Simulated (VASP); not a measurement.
# InP (F-43m) in VASP: notebook

InP is run at these levels: PBE0, PBEsol-based screened hybrid with 25 % exact exchange; tasks: single point.

Everything below comes from runs of VASP 6.6.1. Logs are shortened: lines on timing, memory, paths and dates and some standing lists are left out, and cuts for length are marked.

**1. The cell of the first run**

It takes space group F-43m (No. 216, cubic). Conventional cell: a = 5.976 Å, b = 5.976 Å, c = 5.976 Å, α = 90.00°, β = 90.00°, γ = 90.00°. Within 3.4 Å of In (site symmetry -43m) lie 4 P at 2.59 Å. Within 3.4 Å of P (site symmetry -43m) lie 4 In at 2.59 Å.

**2. Single point, PBE0**

The input, POSCAR:

```
InP
1.0
    0.0000000000      2.9879753761      2.9879753761
    2.9879753761      0.0000000000      2.9879753761
    2.9879753761      2.9879753761      0.0000000000
In P
1 1
Direct
    0.0000000000      0.0000000000      0.0000000000
    0.7500000000      0.7500000000      0.7500000000
```

The input, INCAR.step1:

```
PREC = Accurate ; ENCUT = 520
EDIFF = 1E-5 ; ISMEAR = -1
SIGMA = 0.05 ; LREAL = False
LASPH = True ; NELM = 80
ALGO = Normal ; ISIF = 2
LWAVE = True ; GGA = PE
NBANDS = 16
```

The input, INCAR.step2:

```
PREC = Accurate ; ENCUT = 520
EDIFF = 1E-7 ; ISMEAR = -1
SIGMA = 0.05 ; LREAL = False
LASPH = True ; NELM = 80
ALGO = Normal ; ISIF = 2
LWAVE = False ; LCHARG = True
GGA = PE ; LHFCALC = True
AEXX = 0.25 ; PRECFOCK = Normal
LELF = True ; LVHAR = True
ISTART = 1 ; NBANDS = 16
```

The input, KPOINTS:

```
Automatic mesh
0
Gamma
  4 4 4
```

Potentials or basis: VASP PAW PBE potentials, release 64 (In_d, P).

On the command line:

```bash
> cat potpaw_PBE.64/In_d/POTCAR potpaw_PBE.64/P/POTCAR > POTCAR
> cp INCAR.step1 INCAR
> mpirun -np 1 vasp_std > vasp.out
> cp INCAR.step2 INCAR
> mpirun -np 1 vasp_std > vasp.out
```

OUTCAR:

```text
PREC = Accurate
   ENCUT = 520
   EDIFF = 1E-7
   ISMEAR = -1
   LREAL = False
   LASPH = True
   NELM = 80
   ISIF = 2
   GGA = PE
   LHFCALC = True
   AEXX = 0.25
   PRECFOCK = Normal
   ISTART = 1

 ion  position               nearest neighbor table
   1  0.000  0.000  0.000-   2 2.59   2 2.59   2 2.59   2 2.59
   2  0.750  0.750  0.750-   1 2.59   1 2.59   1 2.59   1 2.59

  LATTYP: Found a face centered cubic cell.
 ALAT       =     5.9759507522

  Lattice vectors:

 A1 = (   0.0000000000,   2.9879753761,   2.9879753761)
 A2 = (   2.9879753761,   0.0000000000,   2.9879753761)
 A3 = (   2.9879753761,   2.9879753761,   0.0000000000)

Analysis of symmetry for initial positions (statically):
=====================================================================
 Subroutine PRICEL returns:
 Original cell was already a primitive cell.

 Routine SETGRP: Setting up the symmetry group for a
 face centered cubic supercell.

 Subroutine GETGRP returns: Found 24 space group operations
 (whereof 24 operations were pure point group operations)
 out of a pool of 48 trial point group operations.

The static configuration has the point symmetry T_d .

Analysis of symmetry for dynamics (positions and initial velocities):
=====================================================================
 Subroutine PRICEL returns:
 Original cell was already a primitive cell.

 Routine SETGRP: Setting up the symmetry group for a
 face centered cubic supercell.

 Subroutine GETGRP returns: Found 24 space group operations
 (whereof 24 operations were pure point group operations)
 out of a pool of 48 trial point group operations.

The dynamic configuration has the point symmetry T_d .

 Subroutine INISYM returns: Found 24 space group operations
 (whereof 24 operations are pure point group operations),
 and found     1 'primitive' translations

----------------------------------------------------------------------------------------

                                     Primitive cell

  volume of cell :      53.3533

  direct lattice vectors                    reciprocal lattice vectors
     0.000000000  2.987975376  2.987975376    -0.167337390  0.167337390  0.167337390
     2.987975376  0.000000000  2.987975376     0.167337390 -0.167337390  0.167337390
     2.987975376  2.987975376  0.000000000     0.167337390  0.167337390 -0.167337390

  length of vectors
     4.225635301  4.225635301  4.225635301     0.289836861  0.289836861  0.289836861

  position of ions in fractional coordinates (direct lattice)
     0.000000000  0.000000000  0.000000000
     0.750000000  0.750000000  0.750000000

  ion indices of the primitive-cell ions
   primitive index   ion index
                 1           1
                 2           2

----------------------------------------------------------------------------------------

 KPOINTS: Automatic mesh

Automatic generation of k-mesh.
 Grid dimensions read from file:
 generate k-points for:    4    4    4

 Generating k-lattice:

  Cartesian coordinates                     Fractional coordinates (reciprocal lattice)
    -0.041834347  0.041834347  0.041834347     0.250000000  0.000000000  0.000000000
     0.041834347 -0.041834347  0.041834347     0.000000000  0.250000000  0.000000000
     0.041834347  0.041834347 -0.041834347     0.000000000  0.000000000  0.250000000

  Length of vectors
     0.072459215  0.072459215  0.072459215

  Shift w.r.t. Gamma in fractional coordinates (k-lattice)
     0.000000000  0.000000000  0.000000000

 Subroutine IBZKPT returns following result:
 ===========================================

 Found      8 irreducible k-points:

 Following reciprocal coordinates:
            Coordinates               Weight
  0.000000  0.000000  0.000000      1.000000
  0.250000  0.000000  0.000000      8.000000
  0.500000  0.000000  0.000000      4.000000
  0.250000  0.250000  0.000000      6.000000
  0.500000  0.250000  0.000000     24.000000
 -0.250000  0.250000  0.000000     12.000000
  0.500000  0.500000  0.000000      3.000000
[... 50 lines left out ...]
      4     -11.9538      2.00000
      5     -11.9224      2.00000
      6      -7.6893      2.00000
      7       0.2790      2.00000
      8       2.3854      2.00000
      9       2.3854      2.00000
     10       7.7515      0.00000
     11       8.3021      0.00000
     12      11.7728      0.00000
     13      11.7728      0.00000
     14      12.2401      0.00000
     15      15.5552      0.00000
     16      17.3584      0.00000

 k-point     5 :       0.5000    0.2500    0.0000
  band No.  band energies     occupation
      1     -12.1802      2.00000
      2     -12.0172      2.00000
      3     -12.0080      2.00000
      4     -11.9517      2.00000
      5     -11.9198      2.00000
      6      -6.6354      2.00000
      7      -1.7911      2.00000
      8       1.0651      2.00000
      9       2.0375      2.00000
     10       7.7754      0.00000
     11       9.6815      0.00000
     12      11.4871      0.00000
     13      12.0870      0.00000
     14      14.8273      0.00000
     15      16.3737      0.00000
     16      17.4776      0.00000

 k-point     6 :      -0.2500    0.2500    0.0000
  band No.  band energies     occupation
      1     -12.1559      2.00000
      2     -12.0303      2.00000
      3     -12.0258      2.00000
      4     -11.9369      2.00000
      5     -11.9320      2.00000
      6      -7.0122      2.00000
      7      -1.2210      2.00000
      8       0.9590      2.00000
      9       2.7687      2.00000
     10       8.2220      0.00000
     11      10.4094      0.00000
     12      10.8203      0.00000
     13      11.0479      0.00000
     14      13.5100      0.00000
     15      15.7781      0.00000
     16      17.4100      0.00000

 k-point     7 :       0.5000    0.5000    0.0000
  band No.  band energies     occupation
      1     -12.2168      2.00000
      2     -11.9835      2.00000
      3     -11.9835      2.00000
      4     -11.9756      2.00000
      5     -11.9089      2.00000
      6      -6.2516      2.00000
      7      -2.2389      2.00000
      8       1.4359      2.00000
      9       1.4359      2.00000
     10       6.9636      0.00000
     11       7.5100      0.00000
     12      14.5871      0.00000
     13      15.0505      0.00000
     14      15.0505      0.00000
     15      16.4870      0.00000
     16      17.3601      0.00000

 k-point     8 :      -0.2500    0.5000    0.2500
  band No.  band energies     occupation
      1     -12.1884      2.00000
      2     -12.0191      2.00000
      3     -11.9893      2.00000
      4     -11.9525      2.00000
      5     -11.9244      2.00000
      6      -6.1883      2.00000
      7      -2.0714      2.00000
      8       0.7987      2.00000
      9       0.8883      2.00000
     10       9.5487      0.00000
     11       9.6939      0.00000
     12      10.8783      0.00000
     13      11.5537      0.00000
     14      15.5668      0.00000
     15      16.8899      0.00000
     16      17.4425      0.00000

------------------------ aborting loop because EDIFF is reached ----------------------------------------

  FORCE on cell =-STRESS in cart. coord.  units (eV):
  Direction    XX          YY          ZZ          XY          YZ          ZX
  --------------------------------------------------------------------------------------
  -------------------------------------------------------------------------------------
  Total       -0.8876549     -0.8876549     -0.8876549      0.0000000      0.0000000      0.0000000
  in kB      -26.6559224    -26.6559224    -26.6559224      0.0000000      0.0000000      0.0000000
  external PRESSURE =     -26.6559224 kB  Pullay stress =       0.0000000 kB

 VOLUME and BASIS-vectors are now :
 -----------------------------------------------------------------------------
  energy-cutoff  :      520.00
  volume of cell :       53.35
      direct lattice vectors                 reciprocal lattice vectors
     0.000000000  2.987975376  2.987975376    -0.167337390  0.167337390  0.167337390
     2.987975376  0.000000000  2.987975376     0.167337390 -0.167337390  0.167337390
     2.987975376  2.987975376  0.000000000     0.167337390  0.167337390 -0.167337390

 POSITION                                       TOTAL-FORCE (eV/Angst)
 -----------------------------------------------------------------------------------
      0.00000      0.00000      0.00000         0.000000     -0.000000     -0.000000
      4.48196      4.48196      4.48196        -0.000000      0.000000      0.000000
 -----------------------------------------------------------------------------------
    total drift:                               -0.000041     -0.000057     -0.000030

  FREE ENERGIE OF THE ION-ELECTRON SYSTEM (eV)
  ---------------------------------------------------
  free  energy   TOTEN  =       -10.8241828401 eV

  energy  without entropy=      -10.8241828394  energy(sigma->0) =      -10.82418284
```

Wall time 3.6 min (1 thread of Intel Xeon 6975P-C (Granite Rapids), shared host); peak memory 0.18 GiB.

Results:

* Free energy: -10.8242 eV
* Pressure: -2.7 GPa
* Band gap on the k mesh: 1.88 eV

Caveat: the k points lie up to 0.46 Å⁻¹ apart; the PAW data sets were made with another functional, which shifts forces and pressure a little; spin-orbit coupling is left out, which moves the levels of the heavy elements.

**3. Single point, PBE0**

This run uses another cell than the first one, of 25.17 Å³/atom.

The input, POSCAR:

```
InP
1.0
    0.0000000000      2.9305000000      2.9305000000
    2.9305000000      0.0000000000      2.9305000000
    2.9305000000      2.9305000000      0.0000000000
In P
1 1
Direct
    0.0000000000      0.0000000000      0.0000000000
    0.7500000000      0.7500000000      0.7500000000
```

The input, INCAR.step1:

```
  PREC = Accurate
  ENCUT = 520
  EDIFF = 1E-5
  ISMEAR = -1
  SIGMA = 0.05
  LREAL = False
  LASPH = True
  NELM = 60
  ALGO = Normal
  ISIF = 2
  LWAVE = True
  GGA = PE
  NBANDS = 16
```

The input, INCAR.step2:

```
  PREC = Accurate
  ENCUT = 520
  EDIFF = 1E-6
  ISMEAR = -1
  SIGMA = 0.05
  LREAL = False
  LASPH = True
  NELM = 60
  ALGO = Normal
  ISIF = 2
  LWAVE = False
  LCHARG = True
  GGA = PE
  LHFCALC = True
  AEXX = 0.25
  PRECFOCK = Normal
  LELF = True
  LVHAR = True
  ISTART = 1
  NBANDS = 16
```

The input, KPOINTS:

```
regular mesh
0
Gamma
  5 5 5
```

Potentials or basis: VASP PAW PBE potentials, release 64 (In_d, P).

On the command line:

```bash
> cat potpaw_PBE.64/In_d/POTCAR potpaw_PBE.64/P/POTCAR > POTCAR
> cp INCAR.step1 INCAR
> mpirun -np 1 vasp_std > vasp.out
> cp INCAR.step2 INCAR
> mpirun -np 1 vasp_std > vasp.out
```

Wall time 8.8 min (1 thread of Intel Xeon 6975P-C (Granite Rapids), shared host); peak memory 0.19 GiB.

It converged, with:

```
Free energy            : -10.8814 eV
Pressure               : 1.1 GPa
Band gap on the k mesh : 2.18 eV
```

Levels at points of the mesh, in eV from the valence-band top:
| k point | band 7 | band 8 | band 9 | band 10 | band 11 | band 12 |
| --- | --- | --- | --- | --- | --- | --- |
| (0.00, 0.00, 0.00) | 0.00 | 0.00 | 0.00 | 2.18 | 5.63 | 5.63 |

Caveat: the PAW data sets were made with another functional, which shifts forces and pressure a little; spin-orbit coupling is left out, which moves the levels of the heavy elements.

**4. Single point, PBEsol-based screened hybrid with 25 % exact exchange**

This run uses another cell than the first one, of 25.67 Å³/atom.

The input, POSCAR:

```
InP
1.0
    0.0000000000      2.9499078504      2.9499078504
    2.9499078504      0.0000000000      2.9499078504
    2.9499078504      2.9499078504      0.0000000000
In P
1 1
Direct
    0.0000000000      0.0000000000      0.0000000000
    0.7500000000      0.7500000000      0.7500000000
```

The input, INCAR.step1:

```
SYSTEM = InP
ALGO = Normal
EDIFF = 1E-5
ENCUT = 520
GGA = PE
ISIF = 2
ISMEAR = -1
LASPH = .True.
LCHARG = .False.
LREAL = .False.
LWAVE = .True.
NBANDS = 16
NELM = 80
PREC = Accurate
SIGMA = 0.05
```

The input, INCAR.step2:

```
SYSTEM = InP
AEXX = 0.25
ALGO = Normal
EDIFF = 1E-6
ENCUT = 520
GGA = PS
HFSCREEN = 0.207
ISIF = 2
ISMEAR = -1
ISTART = 1
LASPH = .True.
LCHARG = .False.
LHFCALC = .True.
LREAL = .False.
LWAVE = .False.
NBANDS = 16
NELM = 80
PREC = Accurate
PRECFOCK = Normal
SIGMA = 0.05
```

The input, KPOINTS:

```
k-points
0
Gamma
  4 4 4
  0 0 0
```

On the command line:

```bash
> cat potpaw_PBE.64/In_d/POTCAR potpaw_PBE.64/P/POTCAR > POTCAR
> cp INCAR.step1 INCAR
> mpirun -np 1 vasp_std > vasp.out
> cp INCAR.step2 INCAR
> mpirun -np 1 vasp_std > vasp.out
```

It took 3.6 min on 1 thread of Intel Xeon Platinum 8488C (Sapphire Rapids), shared host; peak memory 0.28 GiB.

Results (log left out):

* Free energy: -10.4073 eV
* Pressure: -1.8 GPa
* Band gap on the k mesh: 1.30 eV

Levels at points of the mesh, in eV from the valence-band top:
| k point | band 5 | band 6 | band 7 | band 8 | band 9 | band 10 | band 11 | band 12 | band 13 | band 14 |
| --- | --- | --- | --- | --- | --- | --- | --- | --- | --- | --- |
| (0.00, 0.00, 0.00) | -15.70 | -12.62 | 0.00 | 0.00 | 0.00 | 1.30 | 4.84 | 4.84 | 4.84 | 9.31 |
| (0.50, 0.00, 0.00) | -15.69 | -10.79 | -6.19 | -1.04 | -1.04 | 2.12 | 5.58 | 5.58 | 7.87 | 10.35 |
| (0.50, 0.50, 0.00) | -15.67 | -10.09 | -6.21 | -2.49 | -2.49 | 2.29 | 2.91 | 10.20 | 10.70 | 10.70 |

Caveat: the k points lie up to 0.46 Å⁻¹ apart; the PAW data sets were made with another functional, which shifts forces and pressure a little; spin-orbit coupling is left out, which moves the levels of the heavy elements.

**5. Single point, PBEsol-based screened hybrid with 25 % exact exchange**

This run uses another cell than the first one, of 26.17 Å³/atom.

The input, POSCAR:

```
InP
1.0
    0.0000000000      2.9690636329      2.9690636329
    2.9690636329      0.0000000000      2.9690636329
    2.9690636329      2.9690636329      0.0000000000
In P
1 1
Direct
    0.0000000000      0.0000000000      0.0000000000
    0.7500000000      0.7500000000      0.7500000000
```

The input, INCAR.step1:

```
PREC = Accurate
ENCUT = 520
EDIFF = 1E-5
ISMEAR = -1
SIGMA = 0.05
LREAL = False
LASPH = True
NELM = 60
ALGO = Normal
ISIF = 2
LWAVE = True
LCHARG = False
NBANDS = 16
GGA = PE
```

The input, INCAR.step2:

```
PREC = Accurate
ENCUT = 520
EDIFF = 1E-6
ISMEAR = -1
SIGMA = 0.05
LREAL = False
LASPH = True
NELM = 60
ALGO = Normal
ISIF = 2
LWAVE = False
LCHARG = False
GGA = PS
LHFCALC = True
AEXX = 0.25
HFSCREEN = 0.207
PRECFOCK = Normal
NBANDS = 16
ISTART = 1
```

The input, KPOINTS:

```
Automatic mesh
0
Gamma
  4 4 4
```

On the command line:

```bash
> cat potpaw_PBE.64/In_d/POTCAR potpaw_PBE.64/P/POTCAR > POTCAR
> cp INCAR.step1 INCAR
> mpirun -np 1 vasp_std > vasp.out
> cp INCAR.step2 INCAR
> mpirun -np 1 vasp_std > vasp.out
```

Run time: 4.2 min. Hardware: 1 thread of Intel Xeon Platinum 8488C (Sapphire Rapids), shared host; peak memory 0.28 GiB.

Results (log left out):

| Item | Value |
| --- | --- |
| Free energy | -10.3931 eV |
| Pressure | -3.0 GPa |
| Band gap on the k mesh | 1.18 eV |

Levels at points of the mesh, in eV from the valence-band top:
| k point | band 7 | band 8 | band 9 | band 10 | band 11 | band 12 |
| --- | --- | --- | --- | --- | --- | --- |
| (0.00, 0.00, 0.00) | 0.00 | 0.00 | 0.00 | 1.18 | 4.84 | 4.84 |
| (0.50, 0.00, 0.00) | -6.09 | -1.01 | -1.01 | 2.07 | 5.58 | 5.58 |
| (0.50, 0.50, 0.00) | -6.13 | -2.43 | -2.43 | 2.32 | 2.91 | 10.06 |

Caveat: the k points lie up to 0.46 Å⁻¹ apart; the PAW data sets were made with another functional, which shifts forces and pressure a little; spin-orbit coupling is left out, which moves the levels of the heavy elements.

**6. Single point, PBEsol-based screened hybrid with 25 % exact exchange**

The input, POSCAR:

```
InP
1.0
    0.0000000000      2.9879753761      2.9879753761
    2.9879753761      0.0000000000      2.9879753761
    2.9879753761      2.9879753761      0.0000000000
In P
1 1
Direct
    0.0000000000      0.0000000000      0.0000000000
    0.7500000000      0.7500000000      0.7500000000
```

The input, INCAR.step1:

```
SYSTEM = InP
PREC = Accurate ; ENCUT = 520
EDIFF = 1E-5 ; ISMEAR = -1
SIGMA = 0.05 ; LREAL = .False.
LASPH = .True. ; NELM = 100
ALGO = Normal ; ISIF = 2
LWAVE = .True. ; GGA = PE
NBANDS = 16
```

The input, INCAR.step2:

```
SYSTEM = InP
PREC = Accurate ; ENCUT = 520
EDIFF = 1E-6 ; ISMEAR = -1
SIGMA = 0.05 ; LREAL = .False.
LASPH = .True. ; NELM = 100
ALGO = Normal ; ISIF = 2
LWAVE = .False. ; LCHARG = .True.
GGA = PS ; LHFCALC = .True.
AEXX = 0.25 ; HFSCREEN = 0.207
PRECFOCK = Normal ; LELF = .True.
LVHAR = .True. ; ISTART = 1
NBANDS = 16
```

The input, KPOINTS:

```
regular mesh
0
Gamma
  4 4 4
  0 0 0
```

Potentials or basis: VASP PAW PBE potentials, release 64 (In_d, P).

On the command line:

```bash
> cat potpaw_PBE.64/In_d/POTCAR potpaw_PBE.64/P/POTCAR > POTCAR
> cp INCAR.step1 INCAR
> mpirun -np 1 vasp_std > vasp.out
> cp INCAR.step2 INCAR
> mpirun -np 1 vasp_std > vasp.out
```

Run time: 3.5 min. Hardware: 1 thread of Intel Xeon Platinum 8488C (Sapphire Rapids), shared host; peak memory 0.28 GiB.

The run converged. Its results:

- Free energy: -10.3715 eV
- Pressure: -4.1 GPa
- Band gap on the k mesh: 1.07 eV

Levels at points of the mesh, in eV from the valence-band top:
| k point | band 6 | band 7 | band 8 | band 9 | band 10 | band 11 | band 12 | band 13 |
| --- | --- | --- | --- | --- | --- | --- | --- | --- |
| (0.00, 0.00, 0.00) | -12.35 | 0.00 | 0.00 | 0.00 | 1.07 | 4.83 | 4.83 | 4.83 |
| (0.50, 0.00, 0.00) | -10.65 | -5.99 | -0.98 | -0.98 | 2.01 | 5.57 | 5.57 | 7.78 |
| (0.50, 0.50, 0.00) | -10.00 | -6.04 | -2.36 | -2.36 | 2.35 | 2.90 | 9.93 | 10.41 |

Caveat: the k points lie up to 0.46 Å⁻¹ apart; the PAW data sets were made with another functional, which shifts forces and pressure a little; spin-orbit coupling is left out, which moves the levels of the heavy elements.

**7. Overview**

| level | cell | k mesh | screening parameter | gap on the mesh (eV) | pressure (GPa) |
| --- | --- | --- | --- | --- | --- |
| PBE0 | a = 4.226 Å, angles 60.0°, 2 atoms | 4 × 4 × 4 | - | 1.88 | -2.7 |
| PBE0 | a = 4.144 Å, angles 60.0°, 2 atoms | 5 × 5 × 5 | - | 2.18 | 1.1 |
| PBEsol-based screened hybrid with 25 % exact exchange | a = 4.172 Å, angles 60.0°, 2 atoms | 4 × 4 × 4 | 0.207 1/Å | 1.30 | -1.8 |
| PBEsol-based screened hybrid with 25 % exact exchange | a = 4.199 Å, angles 60.0°, 2 atoms | 4 × 4 × 4 | 0.207 1/Å | 1.18 | -3.0 |
| PBEsol-based screened hybrid with 25 % exact exchange | a = 4.226 Å, angles 60.0°, 2 atoms | 4 × 4 × 4 | 0.207 1/Å | 1.07 | -4.1 |

Alike in all rows: task single point; potentials or basis VASP PAW PBE potentials, release 64 (In_d, P); no spin polarisation; cutoff (eV) 520; smearing fermi-dirac 0.05 eV.

Caveats: some runs use coarse meshes; the PAW data sets were made with another functional, which shifts forces and pressure a little; spin-orbit coupling is left out, which moves the levels of the heavy elements.

Absolute energies hang on the potentials; compare differences alone.
